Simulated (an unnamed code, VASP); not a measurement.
AgCl: VASP beside the unnamed code

The input INCAR:

```
SYSTEM = AgCl
  PREC = Accurate
  ENCUT = 520
  EDIFF = 1E-6
  ISMEAR = -1
  SIGMA = 0.02
  LREAL = .FALSE.
  LASPH = .TRUE.
  NELM = 80
  ALGO = Normal
  ISIF = 2
  LWAVE = .FALSE.
  LCHARG = .FALSE.
  GGA = PE
  NBANDS = 26
```

Contents of KPOINTS:

```
Automatic mesh
0
G
  6 6 6
  0 0 0
```

POSCAR

```
AgCl
1.0
    3.9166764516      0.0000000000      0.1936473103
    0.0000000000      3.9212458794      0.0000000000
   -0.2730091651      0.0000000000      5.5375287241
Ag Cl
2 2
Direct
    0.2500546113      0.2500000000      0.2500028373
    0.7499453887      0.7500000000      0.7499971627
    0.7500376354      0.7500000000      0.2499967117
    0.2499623646      0.2500000000      0.7500032883
```

Input for the unnamed code:

```yaml
crystal:
  lattice:
    - [3.9166764516, 0.0, 0.1936473103]
    - [0.0, 3.9212458794, 0.0]
    - [-0.2730091651, 0.0, 5.5375287241]
  atoms:
    - { symbol: Ag, position: [0.2500546113, 0.25, 0.2500028373] }
    - { symbol: Ag, position: [0.7499453887, 0.75, 0.7499971627] }
    - { symbol: Cl, position: [0.7500376354, 0.75, 0.2499967117] }
    - { symbol: Cl, position: [0.2499623646, 0.25, 0.7500032883] }
kpoints:
  mp_grid: { grid: [6, 6, 6] }
  band_path:
    path:
      - [[0.0, 0.0, 0.0], [0.5000136930123, 0.4999863069877, 9.881282176133e-05], [0.5000136930123, 0.4999863069877, 0.5000988079374], [0.5000136930123, 3.909709233918e-17, 0.5000988079374], [0.0, 0.0, 0.0], [-3.018304305559e-17, 6.72192213844e-17, 0.9999999902312], [0.2498826956344, 6.726059845593e-17, 1.000049372107]]
      - [[0.7501446903901, 1.242134451774e-19, 0.000148243767366], [0.0, 0.0, 0.0]]
      - [[0.5000136930123, 0.4999863069877, 9.881282176133e-05], [0.7501446903901, 0.249869009422, 0.000148243767366]]
      - [[0.2498826956344, 0.249869009422, 1.000049372107], [-3.018304305559e-17, 6.72192213844e-17, 0.9999999902312]]
    npoints: 10
hamiltonian:
  xc: pbe
scf:
  occupations: { method: fermi_dirac, width: 0.02 }
  n_extra_bands: 5
output:
  forces: true
  stress: true
  eigenvalues: true
```

Alike in both runs: task single point; functional PBE; k mesh 6 × 6 × 6; occupations fermi-dirac, width 0.02 eV; no spin polarisation.

|  | VASP | unnamed code |
| --- | --- | --- |
| version | VASP 6.6.1 | unnamed code |
| potentials or method | VASP PAW PBE potentials, release 64 (Ag, Cl) | plane waves, PAW |
| plane-wave cutoff (eV) | 520 | 420 |
| valence electrons in the cell | 36 | 52 |

VASP gave:

- gap on the k mesh at the Fermi level (eV): 0.91
- pressure (GPa): 1.5

Task: Which values does the unnamed code return?

Result: gap on the k mesh at the Fermi level (eV): 0.91; pressure (GPa): 1.6.

With one functional, cell and mesh, what is left measures potentials, basis and numerics. VASP's potentials hold 36 valence electrons a cell and the unnamed code's 52, so a difference there can come from the potentials and not from the codes.

How long it took:

|  | VASP | unnamed code |
| --- | --- | --- |
| wall time | not given | 4 s |
| run on | 1 core | 2 threads |
| processor | Intel Xeon 6975P-C (Granite Rapids) | Intel Xeon 6975P-C (Granite Rapids) |
| launch command | `mpirun -np 1 vasp_std > vasp.out` | `dft run input.yaml --threads 2 --pin off --max-ram 2211MiB --backend cpu --events-out ev --progress --plain --runs-dir out` |

Each time is that of a single run on a shared host, so it is rough. A time includes anything else that the run computed. The unnamed code was a development build. These times show the scale of the cost.
